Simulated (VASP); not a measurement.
Wanted: the native input for a VASP 6.6.1 run.

- Task: single point
- Functional: PBE
- Dispersion: D3(BJ)
- Potentials or basis: VASP PAW PBE potentials, release 64 (Mo_sv, Te)
- Cutoff: 400 eV
- k mesh: 9 × 9 × 1
- Occupations: gaussian, width 0.02 eV
- Spin: no spin polarisation
- Dipole correction: yes
- Further INCAR settings: ALGO = Normal; EDIFF = 1e-06; NBANDS = 20; NELMDL = -8

The structure of Te2Mo lies in POSCAR:

```
Te2Mo
1.0
    3.2940000000      0.0000000000      0.0000000000
   -1.6470000000      2.8526876801      0.0000000000
    0.0000000000      0.0000000000     32.0000000000
Mo Te
1 2
Direct
    0.0000000000      0.0000000000      0.5000000000
    0.3333333333      0.6666666667      0.5612031250
    0.3333333333      0.6666666667      0.4387968750
```

One way to write it, as run:

INCAR

```
  ALGO = Normal
  DIPOL = 0.5 0.5 0.500
  EDIFF = 1E-6
  ENCUT = 400
  GGA = PE
  GGA_COMPAT = False
  IDIPOL = 3
  ISIF = 2
  ISMEAR = 0
  IVDW = 12
  LASPH = True
  LCHARG = False
  LDIPOL = True
  LREAL = False
  LWAVE = False
  NBANDS = 20
  NELM = 120
  NELMDL = -8
  PREC = Accurate
  SIGMA = 0.02
```

KPOINTS

```
k-points
0
Gamma
  9 9 1
```

Potentials or basis: VASP PAW PBE potentials, release 64 (Mo_sv, Te).

The run is started by

```console
$ cat potpaw_PBE.64/Mo_sv/POTCAR potpaw_PBE.64/Te/POTCAR > POTCAR
$ mpirun -np 1 vasp_std > vasp.out
```

It gave:

```json
{
  "Largest force": "0.703 eV/Å",
  "Band gap on the k mesh": "0.50 eV (least direct gap 0.99 eV)",
  "Dispersion energy per atom": "-0.439 eV"
}
```

Caveat: spin-orbit coupling is left out, which moves the levels of the heavy elements.

It took 87 s on 1 thread of Intel Xeon 8481C, with other jobs on the host, peak memory 0.36 GiB.
